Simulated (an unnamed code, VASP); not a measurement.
# Mg3CO3 in VASP and in the unnamed code

File INCAR:

```
SYSTEM = Mg3CO3
ALGO     = Normal         ! electronic algorithm
DIPOL    = 0.5 0.5 0.334
EDIFF    = 1E-6           ! SCF threshold, eV
ENCUT    = 520            ! plane-wave cutoff, eV
GGA      = PE             ! functional
IDIPOL   = 3            
ISIF     = 2              ! what is computed and relaxed
ISMEAR   = 0              ! smearing method
ISPIN    = 2              ! spin polarisation
LASPH    = .TRUE.         ! aspherical terms in the spheres
LCHARG   = .TRUE.         ! write CHGCAR
LDIPOL   = .TRUE.       
LELF     = .TRUE.         ! ELF
LORBIT   = 11             ! projections on sites
LREAL    = .FALSE.        ! projectors in reciprocal space
LVACPOTAV= .TRUE.       
LVHAR    = .TRUE.       
LWAVE    = .FALSE.        ! write WAVECAR
MAGMOM   = 0 0 0 0 0 0 2  ! initial moments
NBANDS   = 27             ! bands
NELM     = 150            ! most SCF steps
PREC     = Accurate       ! precision mode
SIGMA    = 0.05           ! smearing width, eV
```

Contents of KPOINTS:

```
k-points
0
G
  9 9 1
  0 0 0
```

POSCAR

```
Mg3CO3
1.0
    3.0085896345      0.0000000000      0.0000000000
   -1.5042948172      2.6055150530      0.0000000000
    0.0000000000      0.0000000000     23.0789991983
O Mg C
3 3 1
Direct
    0.3333333333      0.6666666667      0.1733177408
    0.0000000000      0.0000000000      0.2797566348
    0.6666666667      0.3333333333      0.3878522578
    0.6666666667      0.3333333333      0.2265371878
    0.3333333333      0.6666666667      0.3281901435
    0.0000000000      0.0000000000      0.4367173425
    0.3333333333     -0.3333333333      0.5060444388
```

Input for the unnamed code:

```yaml
crystal:
  lattice:
    - [3.0085896345, 0.0, 0.0]
    - [-1.5042948172, 2.605515053, 0.0]
    - [0.0, 0.0, 23.0789991983]
  atoms:
    - { symbol: O, position: [0.3333333333, 0.6666666667, 0.1733177408] }
    - { symbol: Mg, position: [0.6666666667, 0.3333333333, 0.2265371878] }
    - { symbol: O, position: [0.0, 0.0, 0.2797566348] }
    - { symbol: Mg, position: [0.3333333333, 0.6666666667, 0.3281901435] }
    - { symbol: O, position: [0.6666666667, 0.3333333333, 0.3878522578] }
    - { symbol: Mg, position: [0.0, 0.0, 0.4367173425] }
    - { symbol: C, position: [0.3333333333, -0.3333333333, 0.5060444388], spin: 2.0 }
basis:
  ecutwfc: 420
kpoints:
  mp_grid: { grid: [9, 9, 1] }
hamiltonian:
  xc: pbe
  pseudopotentials: { kind: paw, paw: { folder: soft_1 } }
scf:
  occupations: { method: gaussian, width: 0.05 }
output:
  forces: true
  eigenvalues: true
  populations: true
magnetization:
  spin_polarized: true
efield:
  axis: 3
  dipole_correction: true
  ramp_width: 0.04
```

Alike in both runs: task single point; functional PBE; k mesh 9 × 9 × 1; occupations gaussian, width 0.05 eV; collinear spin.

```csv
,VASP,unnamed code
version,VASP 6.6.1,unnamed code
potentials or method,"VASP PAW PBE potentials, release 64 (O, Mg, C)","scalar-relativistic, plane waves, PAW"
plane-wave cutoff (eV),520,420
valence electrons in the cell,28,52
```

```csv
,VASP,unnamed code,unnamed code less VASP
gap on the k mesh at the Fermi level (eV),none,none,-
rms of the force components (eV/Å),0.662,0.613,-0.0486
net moment per atom (μB),0.17,0.29,+0.121
size of the moment on the site where the two differ most (μB),0.01,0.80,+0.793
"work function, face that differs most (eV)",10.05,9.56,-0.482
```

The net moments are unlike, so the other rows may belong to different states. Site moments also hang on the region over which each program counts them. A gap of «none» marks a metal or a gap that the smearing closes. VASP's potentials hold 28 valence electrons a cell and the unnamed code's 52, so a difference there can come from the potentials and not from the codes. The unnamed code's warnings: vacuum below fermi.

Cost of the runs:

- unnamed code: 10 s of wall time on 2 threads of an AMD EPYC 9R45 (Zen 5), started by `dft run input.yaml --threads 2 --pin off --max-ram 6144MiB --backend cpu --events-out ev --progress --plain --runs-dir out`.

Each time is that of a single run on a shared host, so it is rough. A time includes anything else that the run computed. The unnamed code was a development build.
